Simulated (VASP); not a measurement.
# BeTe2 (Immm) in VASP: single point with PBE

Aim: the single point of BeTe2 with PBE.

Program: VASP 6.6.1. These are calculated values, not measurements. Logs are shortened: lines on timing, memory, paths and dates and some standing lists are left out, and cuts for length are marked.

## (1) The cell of the first run

The structure is orthorhombic, space group Immm (No. 71). Conventional cell: a = 3.742 Å, b = 4.705 Å, c = 10.332 Å, α = 90.00°, β = 90.00°, γ = 90.00°. Be (site symmetry mmm) has 4 Te at 2.44 Å within 3.2 Å. Within 3.2 Å of Te (site symmetry mm2) lie 2 Be at 2.44 Å and 1 Te at 3.15 Å.

The cell was generated, and may not be a known phase.

## (2) Single point, PBE

Input file INCAR:

```
PREC = Accurate
ENCUT = 600
EDIFF = 1E-6
ISMEAR = 0
SIGMA = 0.2
LREAL = F
LASPH = T
NELM = 120
ALGO = Normal
ISIF = 2
LWAVE = F
LCHARG = F
GGA = PE
NBANDS = 14
GGA_COMPAT = F
```

Input file KPOINTS:

```
regular mesh
0
Gamma
  6 6 6
```

Input file POSCAR:

```
BeTe2
1.0
   -1.8711324917      2.3525722500      5.1658264414
    1.8711324917     -2.3525722500      5.1658264414
    1.8711324917      2.3525722500     -5.1658264414
Be Te
1 2
Direct
    0.0000000000      0.5000000000      0.5000000000
    0.8477353931      0.8477353931      0.0000000000
    0.1522646069      0.1522646069      0.0000000000
```

Potentials or basis: VASP PAW PBE potentials, release 64 (Be, Te).

Started as:

```console
$ cat potpaw_PBE.64/Be/POTCAR potpaw_PBE.64/Te/POTCAR > POTCAR
$ mpirun -np 1 vasp_std > vasp.out
```

OUTCAR:

```text
PREC = Accurate
   ENCUT = 600
   EDIFF = 1E-6
   ISMEAR = 0
   LREAL = F
   LASPH = T
   NELM = 120
   ISIF = 2
   GGA = PE

 ion  position               nearest neighbor table
   1  0.000  0.500  0.500-   3 2.44   2 2.44   3 2.44   2 2.44
   2  0.848  0.848  0.000-   1 2.44   1 2.44   3 3.15   3 3.62   3 3.62   3 3.62   3 3.62
   3  0.152  0.152  0.000-   1 2.44   1 2.44   2 3.15   2 3.62   2 3.62   2 3.62   2 3.62

  LATTYP: Found a body centered orthorhombic cell.
 ALAT       =     3.7422649834
 B/A-ratio  =     1.2572985935
 C/A-ratio  =     2.7608020620

  Lattice vectors:

 A1 = (  -1.8711324917,   2.3525722500,   5.1658264414)
 A2 = (   1.8711324917,  -2.3525722500,   5.1658264414)
 A3 = (   1.8711324917,   2.3525722500,  -5.1658264414)

Analysis of symmetry for initial positions (statically):
=====================================================================
 Subroutine PRICEL returns:
 Original cell was already a primitive cell.

 Routine SETGRP: Setting up the symmetry group for a
 body centered orthorhombic supercell.

 Subroutine GETGRP returns: Found  8 space group operations
 (whereof  8 operations were pure point group operations)
 out of a pool of  8 trial point group operations.

The static configuration has the point symmetry D_2h.

Analysis of symmetry for dynamics (positions and initial velocities):
=====================================================================
 Subroutine PRICEL returns:
 Original cell was already a primitive cell.

 Routine SETGRP: Setting up the symmetry group for a
 body centered orthorhombic supercell.

 Subroutine GETGRP returns: Found  8 space group operations
 (whereof  8 operations were pure point group operations)
 out of a pool of  8 trial point group operations.

The dynamic configuration has the point symmetry D_2h.

 Subroutine INISYM returns: Found  8 space group operations
 (whereof  8 operations are pure point group operations),
 and found     1 'primitive' translations

----------------------------------------------------------------------------------------

                                     Primitive cell

  volume of cell :      90.9593

  direct lattice vectors                    reciprocal lattice vectors
    -1.871132492  2.352572250  5.165826441     0.000000000  0.212533324  0.096789934
     1.871132492 -2.352572250  5.165826441     0.267217849  0.000000000  0.096789934
     1.871132492  2.352572250 -5.165826441     0.267217849  0.212533324  0.000000000

  length of vectors
     5.976746257  5.976746257  5.976746257     0.233535233  0.284207090  0.341431974

  position of ions in fractional coordinates (direct lattice)
     0.000000000  0.500000000  0.500000000
     0.847735393  0.847735393  0.000000000
     0.152264607  0.152264607  0.000000000

  ion indices of the primitive-cell ions
   primitive index   ion index
                 1           1
                 2           2
                 3           3

----------------------------------------------------------------------------------------

 KPOINTS: regular mesh

Automatic generation of k-mesh.
 Grid dimensions read from file:
 generate k-points for:    6    6    6

 Generating k-lattice:

  Cartesian coordinates                     Fractional coordinates (reciprocal lattice)
     0.000000000  0.035422221  0.016131656     0.166666667  0.000000000 -0.000000000
     0.044536308  0.000000000  0.016131656    -0.000000000  0.166666667  0.000000000
     0.044536308  0.035422221  0.000000000    -0.000000000  0.000000000  0.166666667

  Length of vectors
     0.038922539  0.047367848  0.056905329

  Shift w.r.t. Gamma in fractional coordinates (k-lattice)
     0.000000000  0.000000000  0.000000000

 Subroutine IBZKPT returns following result:
 ===========================================

 Found     46 irreducible k-points:

 Following reciprocal coordinates:
            Coordinates               Weight
  0.000000  0.000000  0.000000      1.000000
  0.166667 -0.000000  0.000000      4.000000
  0.333333 -0.000000  0.000000      4.000000
  0.500000 -0.000000  0.000000      2.000000
  0.000000  0.166667  0.000000      4.000000
  0.166667  0.166667  0.000000      8.000000
[... 16 lines left out ...]
 -0.166667  0.166667  0.166667      2.000000
  0.166667  0.333333  0.166667      4.000000
 [... further k-points ...]
   k-points           NKPTS =     46   k-points in BZ     NKDIM =     46   number of bands    NBANDS=     14
   number of dos      NEDOS =    301   number of ions     NIONS =      3
   total plane-waves  NPLWV = 110592
   dimension x,y,z NGX =    48 NGY =   48 NGZ =   48
   dimension x,y,z NGXF=    96 NGYF=   96 NGZF=   96
   ions per type =               1   2
   NGX,Y,Z   is equivalent  to a cutoff of  13.35, 13.35, 13.35 a.u.
   NGXF,Y,Z  is equivalent  to a cutoff of  26.70, 26.70, 26.70 a.u.
 SYSTEM =  unknown system
   PREC   = accura    normal or accurate (medium, high low for compatibility)
   ISTART =      0    job   : 0-new  1-cont  2-samecut
   ICHARG =      2    charge: 1-file 2-atom 10-const
   ISPIN  =      1    spin polarized calculation?
   LNONCOLLINEAR =      F non collinear calculations
   LSORBIT =      F    spin-orbit coupling
   LASPH  =      T    aspherical Exc in radial PAW
   ENCUT  =  600.0 eV  44.10 Ry    6.64 a.u.  11.94 11.94 11.94*2*pi/ulx,y,z
   NELM   =    120;   NELMIN=  2; NELMDL= -5     # of ELM steps
   EDIFF  = 0.1E-05   stopping-criterion for ELM
   LREAL  =      F    real-space projection
   EDIFFG = 0.1E-04   stopping-criterion for IOM
   NSW    =      0    number of steps for IOM
   IBRION =     -1    ionic relax: 0-MD 1-quasi-New 2-CG
   NFREE  =      0    steps in history (QN), initial steepest desc. (CG)
   ISIF   =      2    stress and relaxation
   ISYM   =      2    0-nonsym 1-usesym 2-fastsym
   POTIM  = 0.5000    time-step for ionic-motion
   TEBEG  =    0.0;   TEEND  =   0.0 temperature during run
   PSTRESS=    0.0 pullay stress
   NELECT =      14.0000    total number of electrons
   NUPDOWN=      -1.0000    fix difference up-down
   EMIN   =  10.00;   EMAX   =-10.00  energy-range for DOS
   EFERMI =   0.00;   METHOD = LEGACY
   ISMEAR =     0;   SIGMA  =   0.20  broadening in eV -4-tet -1-fermi 0-gaus
   EFERMI_NEDOS =   21; number of points for ismear=-14 and -15
   IALGO  =     38    algorithm
   IMIX   =      4    mixing-type and parameters
     AMIX     =   0.40;   BMIX     =  1.00
     AMIX_MAG =   1.60;   BMIX_MAG =  1.00
  volume/ion in A,a.u.               =      30.32       204.61
  Fermi-wavevector in a.u.,A,eV,Ry     =   0.877341  1.657934 10.472774  0.769727
  Thomas-Fermi vector in A             =   1.997276
   LORBIT       =      0    0 simple, 1 ext, 2 COOP (PROOUT), +10 PAW based schemes
   GGA     = PE    functional components
   LHFCALC =     F    Hartree Fock is set to
   AEXX    =    0.0000 exact exchange contribution
   IVDW    =     0    specifies the selected vdW correction
   LEPSILON=     F    determine dielectric tensor
   LRPA    =     F    only Hartree local field effects (RPA)
 non-spin polarized calculation
 Gauss-broadening in eV      SIGMA  =   0.20
  energy-cutoff  :      600.00
  volume of cell :       90.96
 maximum number of plane-waves:      3058
   NGX = 23   NGY = 23   NGZ = 23

 number of electron      14.0000000 magnetization

 Free energy of the ion-electron system (eV)
  ---------------------------------------------------
  ext. energy  EPLUGINS =         0.00000000
  ---------------------------------------------------
  free energy    TOTEN  =        -9.39287517 eV

  energy without entropy =       -9.36714976  energy(sigma->0) =       -9.38001246

 E-fermi :   4.2685     XC(G=0):  -8.3602

 val. band max:        4.2483064126   @ k =   0.1667  -0.0000   0.0000
 cond. band min:       4.2888139386   @ k =  -0.1667   0.5000   0.1667
 fundamental gap:      0.0405075260
 Fermi energy:         4.2684920999

 k-point     1 :       0.0000    0.0000    0.0000
  band No.  band energies     occupation
      1      -8.5018      2.00000
      2      -5.8514      2.00000
      3      -0.8048      2.00000
      4       1.9770      2.00000
      5       2.5763      2.00000
      6       2.6005      2.00000
      7       3.8336      1.99789
      8       3.8881      1.99285
      9       6.8713      0.00000
     10       8.1787      0.00000
     11       8.7401      0.00000
     12       9.5944      0.00000
     13      11.4634      0.00000
     14      11.8888      0.00000

 k-point     2 :       0.1667   -0.0000    0.0000
  band No.  band energies     occupation
      1      -8.3966      2.00000
      2      -6.0217      2.00000
      3      -0.6974      2.00000
      4       1.4676      2.00000
      5       2.4918      2.00000
      6       2.5682      2.00000
      7       4.0325      1.90483
      8       4.2483      1.11350
      9       7.2430      0.00000
     10       8.4414      0.00000
     11       8.9941      0.00000
     12       9.6029      0.00000
     13      11.0219      0.00000
     14      11.3244      0.00000

 k-point     3 :       0.3333   -0.0000    0.0000
  band No.  band energies     occupation
      1      -8.1348      2.00000
      2      -6.4014      2.00000
      3      -0.5652      2.00000
      4       0.7600      2.00000
      5       2.3683      2.00000
      6       2.9008      2.00000
      7       4.4047      0.33554
      8       4.4717      0.15073
      9       7.5631      0.00000
     10       8.0988      0.00000
     11       9.2963      0.00000
     12      10.3247      0.00000
     13      11.0537      0.00000
     14      11.2658      0.00000

 k-point     4 :       0.5000   -0.0000    0.0000
  band No.  band energies     occupation
      1      -7.9548      2.00000
      2      -6.6354      2.00000
      3      -0.5369      2.00000
      4       0.4743      2.00000
      5       2.3202      2.00000
      6       3.5147      2.00000
      7       4.1014      1.76253
      8       4.5896      0.02315
      9       7.6065      0.00000
     10       7.6780      0.00000
     11       9.7500      0.00000
     12      10.0216      0.00000
     13      11.4638      0.00000
     14      12.4086      0.00000

 k-point     5 :       0.0000    0.1667    0.0000
  band No.  band energies     occupation
      1      -8.2809      2.00000
      2      -5.8069      2.00000
      3      -0.5450      2.00000
      4       1.2169      2.00000
      5       2.0429      2.00000
      6       2.1105      2.00000
      7       3.0152      2.00000
      8       4.6660      0.00494
      9       8.0580      0.00000
     10       8.5066      0.00000
     11       9.3572      0.00000
[... 276 lines left out ...]
 k-point    22 :       0.3333    0.1667    0.1667
  band No.  band energies     occupation
      1      -7.4258      2.00000
      2      -5.9943      2.00000
      3      -0.6602      2.00000
      4       0.1697      2.00000
      5       0.4942      2.00000
      6       1.7504      2.00000
      7       3.2791      2.00000
      8       4.6862      0.00314
      9       6.2117      0.00000
     10       8.0533      0.00000
     11      10.4483      0.00000
     12      10.5471      0.00000
     13      12.1043      0.00000
     14      12.4278      0.00000

 k-point    23 :      -0.1667    0.1667    0.1667
  band No.  band energies     occupation
      1      -7.8096      2.00000
      2      -5.5563      2.00000
      3      -0.8122      2.00000
      4       0.2619      2.00000
      5       0.2852      2.00000
      6       2.8940      2.00000
      7       3.1549      2.00000
      8       5.1633      0.00000
      9       6.9284      0.00000
     10       8.3210      0.00000
     11       9.1708      0.00000
     12       9.7929      0.00000
     13      11.1006      0.00000
     14      12.1186      0.00000

 k-point    24 :       0.1667    0.3333    0.1667
  band No.  band energies     occupation
      1      -7.2276      2.00000
      2      -5.7457      2.00000
      3      -1.3520      2.00000
      4      -0.3866      2.00000
      5       0.7733      2.00000
      6       2.5300      2.00000
      7       3.0637      2.00000
      8       4.1295      1.67438
      9       6.2183      0.00000
     10       8.0802      0.00000
     11       9.4119      0.00000
     12      10.2414      0.00000
     13      11.3400      0.00000
     14      13.2993      0.00000

 [... further k-points ...]
[... 5 lines left out ...]
  --------------------------------------------------------------------------------------
  -------------------------------------------------------------------------------------
  Total        0.0366777     -0.0275126      0.4986490      0.0000000      0.0000000      0.0000000
  in kB        0.6460487     -0.4846121      8.7833110      0.0000000      0.0000000      0.0000000
  external PRESSURE =       2.9815825 kB  Pullay stress =       0.0000000 kB

 VOLUME and BASIS-vectors are now :
 -----------------------------------------------------------------------------
  energy-cutoff  :      600.00
  volume of cell :       90.96
      direct lattice vectors                 reciprocal lattice vectors
    -1.871132492  2.352572250  5.165826441     0.000000000  0.212533324  0.096789934
     1.871132492 -2.352572250  5.165826441     0.267217849  0.000000000  0.096789934
     1.871132492  2.352572250 -5.165826441     0.267217849  0.212533324  0.000000000

 POSITION                                       TOTAL-FORCE (eV/Angst)
 -----------------------------------------------------------------------------------
      1.87113      0.00000      0.00000        -0.000000     -0.000000     -0.000000
      0.00000      0.00000      8.75851         0.000000      0.000000     -0.001345
      0.00000      0.00000      1.57315        -0.000000     -0.000000      0.001345
 -----------------------------------------------------------------------------------
    total drift:                                0.000000      0.000000     -0.000000

  FREE ENERGIE OF THE ION-ELECTRON SYSTEM (eV)
  ---------------------------------------------------
  free  energy   TOTEN  =        -9.3928751689 eV

  energy  without entropy=       -9.3671497603  energy(sigma->0) =       -9.38001246
```

Run time: 2.2 min. Hardware: 1 thread of Intel Xeon 8481C, shared host; peak memory 0.35 GiB.

What came out:

| Quantity | Value |
| --- | --- |
| Free energy | -9.3929 eV |
| Pressure | 0.3 GPa |
| Band gap on the k mesh | zero (bands 7 and 8 overlap by 1.09 eV) |

Caveat: spin-orbit coupling is left out, which moves the levels of the heavy elements; this functional lacks dispersion, which binds layers or chains, so the pressure and a relaxed spacing across them are unreliable.

The gap in the log of VASP goes by the Fermi energy; the results here count the filled bands.